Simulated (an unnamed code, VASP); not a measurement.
Te2Mo2Pt: VASP beside the unnamed code

```xyz
10
Lattice="7.8521 0.0000 0.0000 0.0000 7.8521 0.0000 0.0000 0.0000 3.8965" Properties=species:S:1:pos:R:3 pbc="T T T"
Te    5.3305    1.4044    1.9482
Te    2.5216    6.4477    1.9482
Te    1.4044    2.5216    1.9482
Te    6.4477    5.3305    1.9482
Mo    0.9243    4.8504    0.0000
Mo    6.9278    3.0017    0.0000
Mo    4.8504    6.9278    0.0000
Mo    3.0017    0.9243    0.0000
Pt    0.0000    0.0000    0.0000
Pt    3.9260    3.9260    0.0000
```

Change from the starting cell: species swapped into the Ce2InCu2 type (P4/mbm, No. 127).

Alike in both runs: task relaxation of cell and atoms; functional PBE; k mesh 2 × 2 × 4; occupations gaussian, width 0.2 eV; no spin polarisation.

```csv
,VASP,unnamed code
version,VASP 6.6.1,unnamed code
potentials or method,"VASP PAW PBE potentials, release 64 (Te, Mo_sv, Pt), cutoff 600 eV","scalar-relativistic, plane waves, PAW"
valence electrons in the cell,100,156
```

```csv
,VASP,unnamed code,unnamed code less VASP
"gap on the k mesh at the Fermi level, each at its own relaxed structure (eV)",none,none,-
relaxed volume (Å³/atom),19.49,19.53,+0.045
relaxed cell length with the largest relative difference (Å),3.871,3.902,+0.0305
```

A gap of «none» marks a metal or a gap that the smearing closes. VASP's potentials hold 100 valence electrons a cell and the unnamed code's 156, so a difference there can come from the potentials and not from the codes.

The k mesh is coarse, so the values compare programs but aren't converged. Neither program's run includes spin-orbit coupling. Noted on VASP's run: the volume moved by over 15 %.

Time and hardware:

- unnamed code: 41 s of wall time on 1 thread of an Intel Xeon 6975P-C (Granite Rapids), started by `dft run input.yaml --threads 1 --pin off --max-ram 2560MiB --backend cpu --events-out ev --progress --plain --runs-dir out`.

Each run was timed once on a host shared with other jobs, which can slow it. The unnamed code's time covers its whole relaxation, of 6 steps. The unnamed code was a development build. These times show the scale of the cost.
